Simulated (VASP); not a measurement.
# TaSi10O24 (a cell with a defect) in VASP: single point with HSE06

Aim: the single point of TaSi10O24 (a cell with a defect) with HSE06.

Everything below comes from runs of VASP 6.6.1. Logs are shortened: lines on timing, memory, paths and dates and some standing lists are left out, and cuts for length are marked.

## Step 1: The cell of the first run

The cell holds a defect, 35 atoms: a = 7.454 Å, b = 7.454 Å, c = 10.042 Å, α = 70.32°, β = 70.32°, γ = 71.37°.

## Step 2: Single point, HSE06

File POSCAR:

```
TaSi10O24
1.0
   -2.5104095100      4.3481568300      5.5092742100
    5.0208190300      0.0000000000      5.5092742100
    5.0208190300      8.6963136500      0.0000000000
Si Ta O
10 1 24
Direct
    0.4075080300      0.9248186100      0.0570972500
   -0.0053586900     -0.0049414700      0.2878014200
    0.5175210600      0.5000211200      0.0016196700
    0.1201955100      0.5373377500      0.4319276200
    0.6227599200      0.0709794000      0.2053019200
    0.4150811000      0.9643512200      0.5456875400
    0.9303212700      0.4358498700      0.7710264100
    0.0255115500      0.0021539200      0.7689390900
    0.1103838400      0.5695523800      0.9385962500
    0.6226264900      0.0700323400      0.7295636000
    0.5443715400      0.5117031200      0.5144808900
    0.1480596600      0.4301967000      0.3171449700
    0.5673755700      0.9579146300      0.1170273600
    0.0825170800      0.7770579200      0.3869996700
    0.5862123100      0.3035085300      0.1225870700
    0.1923220500      0.0217583100      0.1418840400
    0.6937490700      0.6081696300      0.3478465500
    0.3291206800      0.4659381300      0.4894209200
    0.8488334000      0.9727378100      0.2015393900
    0.4464534300      0.6937046700      0.0649402600
    0.8833235200      0.1445156500      0.3821407300
    0.4772465600      0.0441767100      0.3710074700
    0.9300612700      0.5228213200      0.0631498500
    0.1049774600      0.5035462200      0.7926092900
    0.5569353700      1.0024682000      0.6197144400
    0.1246195500      0.8085517600      0.8749932000
    0.6360278900      0.2956229600      0.6674245900
    0.1854619400      0.0578330300      0.6119149500
    0.7047728100      0.5286313900      0.8553340700
    0.3431271600      0.4740378800      0.9512262200
    0.8394613200      0.9476054300      0.7507338700
    0.4374630300      0.7284526400      0.5979475000
    0.9569673900      0.1943610200      0.8332041200
    0.4524908400      0.0401562500      0.8822570200
    0.9481589500      0.4976080200      0.5960095800
```

File INCAR.step1:

```
SYSTEM = TaSi10O24
  PREC = Accurate
  ENCUT = 520
  EDIFF = 1E-5
  ISMEAR = -1
  SIGMA = 0.01
  LREAL = Auto
  LASPH = .True.
  NELM = 120
  ALGO = Normal
  ISIF = 2
  LWAVE = .True.
  LCHARG = .False.
  GGA = PE
  NELECT = 198.0
  NBANDS = 120
  GGA_COMPAT = .False.
```

File INCAR.step2:

```
SYSTEM = TaSi10O24
  PREC = Accurate
  ENCUT = 520
  EDIFF = 1E-6
  ISMEAR = -1
  SIGMA = 0.01
  LREAL = Auto
  LASPH = .True.
  NELM = 120
  ALGO = Normal
  ISIF = 2
  LWAVE = .False.
  LCHARG = .False.
  GGA = PE
  LHFCALC = .True.
  HFSCREEN = 0.2079
  PRECFOCK = Fast
  ISTART = 1
  NELECT = 198.0
  NBANDS = 120
  GGA_COMPAT = .False.
```

File KPOINTS:

```
Automatic mesh
0
Gamma
  1 1 1
  0.25 0.25 0.25
```

Potentials or basis: VASP PAW PBE potentials, release 64 (Si, Ta_pv, O).

Run with:

```sh
cat potpaw_PBE.64/Si/POTCAR potpaw_PBE.64/Ta_pv/POTCAR potpaw_PBE.64/O/POTCAR > POTCAR
cp INCAR.step1 INCAR
mpirun -np 1 vasp_std > vasp.out
cp INCAR.step2 INCAR
mpirun -np 1 vasp_std > vasp.out
```

OUTCAR:

```text
SYSTEM = TaSi10O24
   PREC = Accurate
   ENCUT = 520
   EDIFF = 1E-6
   ISMEAR = -1
   LREAL = Auto
   LASPH = .True.
   NELM = 120
   ISIF = 2
   GGA = PE
   LHFCALC = .True.
   HFSCREEN = 0.2079
   PRECFOCK = Fast
   ISTART = 1
   NELECT = 198.0

 ion  position               nearest neighbor table
   1  0.408  0.925  0.057-  16 1.60  13 1.62  20 1.63  34 1.64  10 3.12   5 3.13
   2  0.995  0.995  0.288-  21 1.55  14 1.65  19 1.68  16 1.70   5 2.99
   3  0.518  0.500  0.002-  15 1.62  30 1.63  20 1.63  29 1.66
   4  0.120  0.537  0.432-  12 1.54  14 1.64  18 1.71  35 1.71   7 3.14
   5  0.623  0.071  0.205-  19 1.60  13 1.62  15 1.63  22 1.64   2 2.99   1 3.13
   6  0.415  0.964  0.546-  22 1.60  25 1.62  28 1.63  32 1.63   8 3.01  11 3.29
   7  0.930  0.436  0.771-  35 1.63  24 1.64  29 1.65  33 1.66   9 3.02   8 3.09   4 3.14
   8  0.026  0.002  0.769-  26 1.61  33 1.63  28 1.64  31 1.64   6 3.01  10 3.02   9 3.07   7 3.09

   9  0.110  0.570  0.939-  23 1.54  30 1.68  26 1.70  24 1.71   7 3.02   8 3.07
  10  0.623  0.070  0.730-  27 1.61  25 1.61  31 1.63  34 1.63   8 3.02   1 3.12  11 3.27
  11  0.544  0.512  0.514-  17 1.73  18 1.85  32 1.89  27 1.94  10 3.27   6 3.29
  12  0.148  0.430  0.317-   4 1.54
  13  0.567  0.958  0.117-   1 1.62   5 1.62
  14  0.083  0.777  0.387-   4 1.64   2 1.65
  15  0.586  0.304  0.123-   3 1.62   5 1.63
  16  0.192  0.022  0.142-   1 1.60   2 1.70
  17  0.694  0.608  0.348-  11 1.73
  18  0.329  0.466  0.489-   4 1.71  11 1.85
  19  0.849  0.973  0.202-   5 1.60   2 1.68
  20  0.446  0.694  0.065-   1 1.63   3 1.63
  21  0.883  0.145  0.382-   2 1.55
  22  0.477  0.044  0.371-   6 1.60   5 1.64
  23  0.930  0.523  0.063-   9 1.54
  24  0.105  0.504  0.793-   7 1.64   9 1.71
  25  0.557  0.002  0.620-  10 1.61   6 1.62
  26  0.125  0.809  0.875-   8 1.61   9 1.70
  27  0.636  0.296  0.667-  10 1.61  11 1.94
  28  0.185  0.058  0.612-   6 1.63   8 1.64
  29  0.705  0.529  0.855-   7 1.65   3 1.66
  30  0.343  0.474  0.951-   3 1.63   9 1.68
  31  0.839  0.948  0.751-  10 1.63   8 1.64
  32  0.437  0.728  0.598-   6 1.63  11 1.89
  33  0.957  0.194  0.833-   8 1.63   7 1.66
  34  0.452  0.040  0.882-  10 1.63   1 1.64
  35  0.948  0.498  0.596-   7 1.63   4 1.71

  LATTYP: Found a base centered monoclinic cell.
 ALAT       =    12.1085520629
 B/A-ratio  =     0.7181959996
 C/A-ratio  =     0.8293013073
 COS(beta)  =    -0.4146506542

  Lattice vectors:

 A1 = (   2.5104095100,  -4.3481568300,  -5.5092742100)
 A2 = (  -5.0208190300,   0.0000000000,  -5.5092742100)
 A3 = (   5.0208190300,   8.6963136500,   0.0000000000)

Analysis of symmetry for initial positions (statically):
=====================================================================
 Subroutine PRICEL returns:
 Original cell was already a primitive cell.

 Routine SETGRP: Setting up the symmetry group for a
 base centered monoclinic supercell.

 Subroutine GETGRP returns: Found  1 space group operations
 (whereof  1 operations were pure point group operations)
 out of a pool of  4 trial point group operations.

The static configuration has the point symmetry C_1 .

Analysis of symmetry for dynamics (positions and initial velocities):
=====================================================================
 Subroutine PRICEL returns:
 Original cell was already a primitive cell.

 Routine SETGRP: Setting up the symmetry group for a
 base centered monoclinic supercell.

 Subroutine GETGRP returns: Found  1 space group operations
 (whereof  1 operations were pure point group operations)
 out of a pool of  4 trial point group operations.

The dynamic configuration has the point symmetry C_1 .

 Subroutine INISYM returns: Found  1 space group operations
 (whereof  1 operations are pure point group operations),
 and found     1 'primitive' translations

----------------------------------------------------------------------------------------

                                     Primitive cell

  volume of cell :     481.0987

  direct lattice vectors                    reciprocal lattice vectors
    -2.510409510  4.348156830  5.509274210    -0.099585346  0.057495626  0.090756056
     5.020819030  0.000000000  5.509274210     0.099585346 -0.057495626  0.090756056
     5.020819030  8.696313650  0.000000000     0.049792673  0.086243439 -0.045378028

  length of vectors
     7.453906764  7.453906764 10.041638055     0.146491126  0.146491126  0.109436770

  position of ions in fractional coordinates (direct lattice)
     0.407508030  0.924818610  0.057097250
     0.994641310  0.995058530  0.287801420
     0.517521060  0.500021120  0.001619670
     0.120195510  0.537337750  0.431927620
     0.622759920  0.070979400  0.205301920
     0.415081100  0.964351220  0.545687540
[... 27 lines left out ...]
     0.452490840  0.040156250  0.882257020
     0.948158950  0.497608020  0.596009580

  ion indices of the primitive-cell ions
   primitive index   ion index
                 1           1
                 2           2
                 3           3
                 4           4
                 5           5
                 6           6
[... 27 lines left out ...]
                34          34
                35          35

----------------------------------------------------------------------------------------

 KPOINTS: Automatic mesh

Automatic generation of k-mesh.
 Grid dimensions read from file:
 generate k-points for:    1    1    1

 Generating k-lattice:

  Cartesian coordinates                     Fractional coordinates (reciprocal lattice)
    -0.099585346  0.057495626  0.090756056     1.000000000  0.000000000  0.000000000
     0.099585346 -0.057495626  0.090756056    -0.000000000  1.000000000  0.000000000
     0.049792673  0.086243439 -0.045378028     0.000000000  0.000000000  1.000000000

  Length of vectors
     0.146491126  0.146491126  0.109436770

  Shift w.r.t. Gamma in fractional coordinates (k-lattice)
     0.250000000  0.250000000  0.250000000

 Subroutine IBZKPT returns following result:
 ===========================================

 Found      1 irreducible k-points:

 Following reciprocal coordinates:
            Coordinates               Weight
  0.250000  0.250000  0.250000      2.000000
   k-points           NKPTS =      1   k-points in BZ     NKDIM =      2   number of bands    NBANDS=    120
   number of dos      NEDOS =    301   number of ions     NIONS =     35
   total plane-waves  NPLWV = 250880
   dimension x,y,z NGX =    56 NGY =   56 NGZ =   80
   dimension x,y,z NGXF=   112 NGYF=  112 NGZF=  160
   ions per type =              10   1  24
   NGX,Y,Z   is equivalent  to a cutoff of  12.49, 12.49, 13.24 a.u.
   NGXF,Y,Z  is equivalent  to a cutoff of  24.98, 24.98, 26.49 a.u.
 SYSTEM =  TaSi10O24
   PREC   = accura    normal or accurate (medium, high low for compatibility)
   ISTART =      1    job   : 0-new  1-cont  2-samecut
   ICHARG =      0    charge: 1-file 2-atom 10-const
   ISPIN  =      1    spin polarized calculation?
   LNONCOLLINEAR =      F non collinear calculations
   LSORBIT =      F    spin-orbit coupling
   LASPH  =      T    aspherical Exc in radial PAW
   ENCUT  =  520.0 eV  38.22 Ry    6.18 a.u.  13.86 13.86 18.67*2*pi/ulx,y,z
   NELM   =    120;   NELMIN=  2; NELMDL=  0     # of ELM steps
   EDIFF  = 0.1E-05   stopping-criterion for ELM
   LREAL  =      T    real-space projection
   EDIFFG = 0.1E-04   stopping-criterion for IOM
   NSW    =      0    number of steps for IOM
   IBRION =     -1    ionic relax: 0-MD 1-quasi-New 2-CG
   NFREE  =      0    steps in history (QN), initial steepest desc. (CG)
   ISIF   =      2    stress and relaxation
   ISYM   =      3    0-nonsym 1-usesym 2-fastsym
   POTIM  = 0.5000    time-step for ionic-motion
   TEBEG  =    0.0;   TEEND  =   0.0 temperature during run
   PSTRESS=    0.0 pullay stress
   NELECT =     198.0000    total number of electrons
   NUPDOWN=      -1.0000    fix difference up-down
   EMIN   =  10.00;   EMAX   =-10.00  energy-range for DOS
   EFERMI =   0.00;   METHOD = LEGACY
   ISMEAR =    -1;   SIGMA  =   0.01  broadening in eV -4-tet -1-fermi 0-gaus
   EFERMI_NEDOS =   21; number of points for ismear=-14 and -15
   IALGO  =     38    algorithm
   IMIX   =      1    mixing-type and parameters
     AMIX     =   0.40;   BMIX     =  1.00
     AMIX_MAG =   1.60;   BMIX_MAG =  1.00
  volume/ion in A,a.u.               =      13.75        92.76
  Fermi-wavevector in a.u.,A,eV,Ry     =   1.217732  2.301180 20.175700  1.482872
  Thomas-Fermi vector in A             =   2.353043
   LORBIT       =      0    0 simple, 1 ext, 2 COOP (PROOUT), +10 PAW based schemes
   GGA     = PE    functional components
   LHFCALC =     T    Hartree Fock is set to
   PRECFOCK=fast      Normal, Fast or Accurate (Low or Medium for compatibility)
   ENCUT4O =  -1.0   cutoff for four orbital integrals eV
   NKREDX  =     1    reduce k-point grid by
   NKREDY  =     1    reduce k-point grid by
   NKREDZ  =     1    reduce k-point grid by
   AEXX    =    0.2500 exact exchange contribution
   HFSCREEN=    0.2079 screening length (either q_TF or 0.3 A-1)
   HFSCREENC=   0.2079 screening length for correlation (either q_TF or 0.3 A-1)
   ENCUTFOCK=  -1.0 apply spherical cutoff to Coloumb kernel
   IVDW    =     0    specifies the selected vdW correction
   LEPSILON=     F    determine dielectric tensor
   LRPA    =     F    only Hartree local field effects (RPA)
 non-spin polarized calculation
  energy-cutoff  :      520.00
  volume of cell :      481.10
 maximum number of plane-waves:     12934
 NGX is ok and might be reduce to    56
  NGX = 30; NGY = 30; NGZ = 40

 number of electron     197.9999991 magnetization

 Free energy of the ion-electron system (eV)
  ---------------------------------------------------
  ext. energy  EPLUGINS =         0.00000000
  ---------------------------------------------------
  free energy    TOTEN  =      -330.21556654 eV

  energy without entropy =     -330.21556654  energy(sigma->0) =     -330.21556654

 E-fermi :   1.6220     XC(G=0):  -7.4802

 val. band max:        1.3198514669   @ k =   0.2500   0.2500   0.2500
 cond. band min:       5.8421775214   @ k =   0.2500   0.2500   0.2500
 fundamental gap:      4.5223260545
 Fermi energy:         1.6220207460

 k-point     1 :       0.2500    0.2500    0.2500
  band No.  band energies     occupation
      1     -36.1505      2.00000
      2     -36.1081      2.00000
      3     -36.0510      2.00000
      4     -22.3875      2.00000
      5     -21.9133      2.00000
      6     -21.7959      2.00000
[... 103 lines left out ...]
    110       9.2480      0.00000
    111       9.4134      0.00000
 [bands above 111 left out]

------------------------ aborting loop because EDIFF is reached ----------------------------------------

  FORCE on cell =-STRESS in cart. coord.  units (eV):
  Direction    XX          YY          ZZ          XY          YZ          ZX
  --------------------------------------------------------------------------------------
  -------------------------------------------------------------------------------------
  Total        5.2066212     13.5406280      8.2414245     -1.5962496     -0.4493832      4.6380183
  in kB       17.3393343     45.0936346     27.4459785     -5.3159053     -1.4965571     15.4457462
  external PRESSURE =      29.9596491 kB  Pullay stress =       0.0000000 kB

 VOLUME and BASIS-vectors are now :
 -----------------------------------------------------------------------------
  energy-cutoff  :      520.00
  volume of cell :      481.10
      direct lattice vectors                 reciprocal lattice vectors
    -2.510409510  4.348156830  5.509274210    -0.099585346  0.057495626  0.090756056
     5.020819030  0.000000000  5.509274210     0.099585346 -0.057495626  0.090756056
     5.020819030  8.696313650  0.000000000     0.049792673  0.086243439 -0.045378028

 POSITION                                       TOTAL-FORCE (eV/Angst)
 -----------------------------------------------------------------------------------
      3.90701      2.26844      7.34015        -0.015225      0.023873      0.057395
      3.94405      6.82767     10.96180        -0.027675     -0.045111     -0.017920
      1.21946      2.26435      5.60592         0.014344      0.074533     -0.016417
      4.56477      4.27881      3.62253        -0.070900      0.022472      0.034393
     -0.17622      4.49323      3.82200        -0.027792     -0.058247     -0.024425
      6.53961      6.55031      7.59967        -0.009944     -0.006759      0.005797
[... 27 lines left out ...]
      3.49533      9.63988      2.71413        -0.251105      0.237338      0.093115
      3.11059      9.30583      7.96513        -0.126504      0.281912      0.194863
 -----------------------------------------------------------------------------------
    total drift:                                0.011624      0.008094      0.014925

  FREE ENERGIE OF THE ION-ELECTRON SYSTEM (eV)
  ---------------------------------------------------
  free  energy   TOTEN  =      -330.2155665353 eV

  energy  without entropy=     -330.2155665353  energy(sigma->0) =     -330.21556654
```

Run time: 21 min. Hardware: 1 thread of Intel Xeon 8259CL, shared host; peak memory 0.76 GiB.

Results:

| Quantity | Value |
| --- | --- |
| Free energy | -330.2156 eV |
| Largest force | 0.753 eV/Å |

Forces in eV/Å, atoms in the order of the input:
```
Si  -0.015  0.024  0.057
Si  -0.028 -0.045 -0.018
Si   0.014  0.075 -0.016
Si  -0.071  0.022  0.034
Si  -0.028 -0.058 -0.024
Si  -0.010 -0.007  0.006
Si  -0.008 -0.059 -0.057
Si  -0.026  0.018  0.002
Si   0.004  0.017  0.005
Si  -0.039 -0.021 -0.033
Ta  -0.030 -0.234  0.240
O    0.542  0.420  0.248
O    0.310 -0.122 -0.063
O   -0.119 -0.217 -0.146
O   -0.131 -0.192 -0.139
O   -0.186  0.229 -0.168
O    0.365  0.351 -0.557
O    0.136 -0.088  0.120
O    0.483  0.161  0.068
O   -0.070 -0.212  0.144
O   -0.606 -0.146 -0.167
O   -0.172  0.219  0.034
O   -0.421 -0.228  0.565
O    0.339  0.077 -0.323
O    0.234 -0.002 -0.085
O   -0.050 -0.346 -0.246
O   -0.150 -0.192 -0.315
O   -0.140  0.422 -0.148
O   -0.161  0.234 -0.121
O    0.309  0.023  0.131
O    0.359 -0.049  0.275
O   -0.078 -0.253  0.253
O   -0.180 -0.340  0.155
O   -0.251  0.237  0.093
O   -0.127  0.282  0.195
```

Levels at points of the mesh, in eV from the Fermi level:
| k point | band 95 | band 96 | band 97 | band 98 | band 99 | band 100 | band 101 | band 102 | band 103 | band 104 |
| --- | --- | --- | --- | --- | --- | --- | --- | --- | --- | --- |
| (0.25, 0.25, 0.25) | -0.87 | -0.68 | -0.61 | -0.33 | -0.30 | 4.22 | 4.62 | 4.90 | 5.80 | 6.15 |

Caveat: the k points lie up to 0.92 Å⁻¹ apart, too coarse for converged energies, forces and pressures; the cell carries a net charge on a neutralising background, which shifts energy and pressure; the cell is charged against a uniform background, so pressure and absolute levels hang on convention; the PAW data sets were made with another functional, which shifts forces and pressure a little; spin-orbit coupling is left out, which moves the levels of the heavy elements.
